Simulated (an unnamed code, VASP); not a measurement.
# One calculation of BP, two programs

```
CELL_PARAMETERS angstrom
0.00000 2.15542 2.15542
2.15542 0.00000 2.15542
2.15542 2.15542 0.00000
ATOMIC_POSITIONS crystal
B 0.00000 0.00000 0.00000
P 0.50000 0.50000 0.50000
```

Alike in both runs: task single point; functional PBE; k mesh 8 × 8 × 8; occupations tetrahedron; no spin polarisation.

|  | VASP | unnamed code |
| --- | --- | --- |
| version | VASP 6.6.1 | unnamed code |
| potentials or method | VASP PAW PBE potentials, release 64 (B, P) | plane waves |
| plane-wave cutoff (eV) | 500 | 420 |
| valence electrons in the cell | 8 | 8 |

The unnamed code gave:

| Property | Result |
| --- | --- |
| pressure (GPa) | -0.3 |

Estimate VASP's values.

pressure (GPa): -0.6.

With one functional, cell and mesh, what is left measures potentials, basis and numerics. The unnamed code's warnings: band table not solved further, tetrahedron derivatives may miss energy slope.

Cost of the runs:

|  | VASP | unnamed code |
| --- | --- | --- |
| wall time | not given | 0.4 s |
| run on | 1 core | 4 threads |
| processor | Intel Xeon 8259CL | not recorded |
| launch command | `mpirun -np 1 vasp_std > vasp.out` | `dft run input.yaml --threads 4 --pin off --max-ram 3686MiB --backend cpu --events-out ev --progress --plain --runs-dir out` |

Each time is that of a single run on a shared host, so it is rough. A time includes anything else that the run computed. The unnamed code was a development build. These times show the scale of the cost.
